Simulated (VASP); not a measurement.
# Os (Im-3m) in VASP: notebook

Os is run at these levels: PBEsol; tasks: relaxation of cell and atoms, single point.

Program: VASP 6.6.1. These are calculated values, not measurements. Logs are shortened: lines on timing, memory, paths and dates and some standing lists are left out, and cuts for length are marked.

## 1. The cell of the first run

The structure is cubic, space group Im-3m (No. 229). Conventional cell: a = 3.061 Å, b = 3.061 Å, c = 3.061 Å, α = 90.00°, β = 90.00°, γ = 90.00°. Os (site symmetry m-3m) has 14 Os at 2.65 to 3.06 Å within 3.5 Å.

## 2. Relaxation of cell and atoms, PBEsol

Input file INCAR:

```
SYSTEM = Os
PREC = Accurate
ENCUT = 600
EDIFF = 1E-6
ISMEAR = 0
SIGMA = 0.1
LREAL = .False.
LASPH = .True.
NELM = 60
ALGO = Normal
ISIF = 3
LWAVE = .False.
LCHARG = .False.
GGA = PS
IBRION = 2
NSW = 80
EDIFFG = -0.01
```

Input file KPOINTS:

```
regular mesh
0
Gamma
  20 20 20
  0 0 0
```

Input file POSCAR:

```
Os
1.0
   -1.5306484302      1.5306484302      1.5306484302
    1.5306484302     -1.5306484302      1.5306484302
    1.5306484302      1.5306484302     -1.5306484302
Os
1
Direct
    0.0000000000      0.0000000000      0.0000000000
```

Potentials or basis: VASP PAW PBE potentials, release 64 (Os).

Started as:

```bash
> cat potpaw_PBE.64/Os/POTCAR > POTCAR
> mpirun -np 1 vasp_std > vasp.out
```

OUTCAR:

```text
SYSTEM = Os
   PREC = Accurate
   ENCUT = 600
   EDIFF = 1E-6
   ISMEAR = 0
   LREAL = .False.
   LASPH = .True.
   NELM = 60
   ISIF = 3
   GGA = PS
   IBRION = 2
   NSW = 80
   EDIFFG = -0.01

 ion  position               nearest neighbor table
   1  0.000  0.000  0.000-

  LATTYP: Found a body centered cubic cell.
 ALAT       =     3.0612968604

  Lattice vectors:

 A1 = (  -1.5306484302,   1.5306484302,   1.5306484302)
 A2 = (   1.5306484302,  -1.5306484302,   1.5306484302)
 A3 = (   1.5306484302,   1.5306484302,  -1.5306484302)

Analysis of symmetry for initial positions (statically):
=====================================================================
 Subroutine PRICEL returns:
 Original cell was already a primitive cell.

 Routine SETGRP: Setting up the symmetry group for a
 body centered cubic supercell.

 Subroutine GETGRP returns: Found 48 space group operations
 (whereof 48 operations were pure point group operations)
 out of a pool of 48 trial point group operations.

The static configuration has the point symmetry O_h .

Analysis of symmetry for dynamics (positions and initial velocities):
=====================================================================
 Subroutine PRICEL returns:
 Original cell was already a primitive cell.

 Routine SETGRP: Setting up the symmetry group for a
 body centered cubic supercell.

 Subroutine GETGRP returns: Found 48 space group operations
 (whereof 48 operations were pure point group operations)
 out of a pool of 48 trial point group operations.

The dynamic configuration has the point symmetry O_h .

 Subroutine INISYM returns: Found 48 space group operations
 (whereof 48 operations are pure point group operations),
 and found     1 'primitive' translations

----------------------------------------------------------------------------------------

                                     Primitive cell

  volume of cell :      14.3445

  direct lattice vectors                    reciprocal lattice vectors
    -1.530648430  1.530648430  1.530648430     0.000000000  0.326658944  0.326658944
     1.530648430 -1.530648430  1.530648430     0.326658944  0.000000000  0.326658944
     1.530648430  1.530648430 -1.530648430     0.326658944  0.326658944  0.000000000

  length of vectors
     2.651160850  2.651160850  2.651160850     0.461965509  0.461965509  0.461965509

[... 87 lines left out ...]
   TEBEG  =    0.0;   TEEND  =   0.0 temperature during run
   PSTRESS=    0.0 pullay stress
   NELECT =       8.0000    total number of electrons
   NUPDOWN=      -1.0000    fix difference up-down
   EMIN   =  10.00;   EMAX   =-10.00  energy-range for DOS
   EFERMI =   0.00;   METHOD = LEGACY
   ISMEAR =     0;   SIGMA  =   0.10  broadening in eV -4-tet -1-fermi 0-gaus
   EFERMI_NEDOS =   21; number of points for ismear=-14 and -15
   IALGO  =     38    algorithm
   IMIX   =      4    mixing-type and parameters
     AMIX     =   0.40;   BMIX     =  1.00
     AMIX_MAG =   1.60;   BMIX_MAG =  1.00
  volume/ion in A,a.u.               =      14.34        96.80
  Fermi-wavevector in a.u.,A,eV,Ry     =   1.347543  2.546487 24.706449  1.815873
  Thomas-Fermi vector in A             =   2.475285
   LORBIT       =      0    0 simple, 1 ext, 2 COOP (PROOUT), +10 PAW based schemes
   GGA     = PS    functional components
   LHFCALC =     F    Hartree Fock is set to
   AEXX    =    0.0000 exact exchange contribution
   IVDW    =     0    specifies the selected vdW correction
   LEPSILON=     F    determine dielectric tensor
   LRPA    =     F    only Hartree local field effects (RPA)
 conjugate gradient relaxation of ions
 non-spin polarized calculation
 Gauss-broadening in eV      SIGMA  =   0.10
  energy-cutoff  :      600.00
  volume of cell :       14.34
 maximum number of plane-waves:       490
 NGX is ok and might be reduce to    24
   NGX = 11   NGY = 11   NGZ = 11

--------------------------------------- Ionic step        1  -------------------------------------------

 number of electron       8.0000000 magnetization

 Free energy of the ion-electron system (eV)
  ---------------------------------------------------
  ext. energy  EPLUGINS =         0.00000000
  ---------------------------------------------------
  free energy    TOTEN  =       -11.31957629 eV

  energy without entropy =      -11.31221673  energy(sigma->0) =      -11.31589651

------------------------ aborting loop because EDIFF is reached ----------------------------------------

  FORCE on cell =-STRESS in cart. coord.  units (eV):
  Direction    XX          YY          ZZ          XY          YZ          ZX
  --------------------------------------------------------------------------------------
  -------------------------------------------------------------------------------------
  Total        0.0881468      0.0881468      0.0881468      0.0000000      0.0000000      0.0000000
  in kB        9.8453401      9.8453401      9.8453401      0.0000000      0.0000000      0.0000000
  external PRESSURE =       9.8453401 kB  Pullay stress =       0.0000000 kB
[... 57 lines left out ...]
--------------------------------------- Ionic step        3  -------------------------------------------

 number of electron       8.0000000 magnetization

 Free energy of the ion-electron system (eV)
  ---------------------------------------------------
  ext. energy  EPLUGINS =         0.00000000
  ---------------------------------------------------
  free energy    TOTEN  =       -11.31968246 eV

  energy without entropy =      -11.31230387  energy(sigma->0) =      -11.31599317

 E-fermi :   9.1504     XC(G=0): -13.9847

 val. band max:        9.1485323640   @ k =   0.3000   0.2000   0.0500
 cond. band min:       9.1567376796   @ k =   0.2500   0.2500   0.0500
 fundamental gap:      0.0082053156
 Fermi energy:         9.1504186901

 k-point     1 :       0.0000    0.0000    0.0000
  band No.  band energies     occupation
      1      -1.8480      2.00000
      2       5.7940      2.00000
      3       5.7940      2.00000
      4       5.7940      2.00000
      5       9.0937      1.57761
      6       9.0937      1.57761
      7      25.4128      0.00000
      8      25.4128      0.00000
[... 243 lines left out ...]
 k-point    24 :       0.2500    0.1000    0.0000
  band No.  band energies     occupation
      1       1.4305      2.00000
      2       4.3867      2.00000
      3       5.3453      2.00000
      4       8.4370      2.00000
      5       9.5795      0.00000
      6      10.0454      0.00000
      7      23.2505      0.00000
      8      24.6573      0.00000

 [... further k-points ...]
[... 5 lines left out ...]
  --------------------------------------------------------------------------------------
  -------------------------------------------------------------------------------------
  Total        0.0007236      0.0007236      0.0007236      0.0000000      0.0000000     -0.0000000
  in kB        0.0806167      0.0806167      0.0806167      0.0000000      0.0000000     -0.0000000
  external PRESSURE =       0.0806167 kB  Pullay stress =       0.0000000 kB
[... 16 lines left out ...]
  FREE ENERGIE OF THE ION-ELECTRON SYSTEM (eV)
  ---------------------------------------------------
  free  energy   TOTEN  =       -11.3196824617 eV

  energy  without entropy=      -11.3123038750  energy(sigma->0) =      -11.31599317

 reached required accuracy - stopping structural energy minimisation
```

Run time: 34 s. Hardware: 1 thread of Intel Xeon Platinum 8488C (Sapphire Rapids), shared host; peak memory 0.17 GiB.

Results:

| Quantity | Value |
| --- | --- |
| Free energy | -11.3197 eV |
| Relaxed volume | 14.38 Å³/atom |
| Relaxed cell | a = 2.653 Å, b = 2.653 Å, c = 2.653 Å, α = 109.47°, β = 109.47°, γ = 109.47° |
| Space group after relaxing (to 0.05 Å) | Im-3m (No. 229) |
| Energy gained by relaxing | 0.1 meV/atom |
| Ionic steps | 3 |
| Pressure after relaxing | 0.0 GPa |
| Band gap on the k mesh | zero (band 4 reaches 11.63 eV, above the bottom of band 5 at 6.97 eV) |

The path:
```
step  energy change (eV)  largest force (eV/Å)  pressure (GPa)  volume (Å³)
   1              0.0000                0.0000            0.98        14.34
   2              0.0017                0.0000           -3.94        14.53
   3             -0.0001                0.0000            0.01        14.38
```

Final structure:
```yaml
crystal:
  lattice:
    - [-1.53191, 1.53191, 1.53191]
    - [1.53191, -1.53191, 1.53191]
    - [1.53191, 1.53191, -1.53191]
  atoms:
    - { symbol: Os, position: [0.00000, 0.00000, 0.00000] }
```

Levels at points of the mesh, in eV from the Fermi level:
| k point | band 2 | band 3 | band 4 | band 5 | band 6 | band 7 |
| --- | --- | --- | --- | --- | --- | --- |
| (0.00, 0.00, 0.00) | -3.36 | -3.36 | -3.36 | -0.06 | -0.06 | 16.26 |
| (0.50, 0.00, 0.00) | -5.45 | -0.22 | -0.19 | 0.59 | 3.33 | 9.08 |
| (0.50, 0.50, 0.50) | -7.40 | 2.48 | 2.48 | 2.48 | 7.92 | 7.92 |

Caveat: the PAW data sets were made with another functional, which shifts forces and pressure a little; spin-orbit coupling is left out, which moves the levels of the heavy elements.

(Continued in part 2 of 2.)
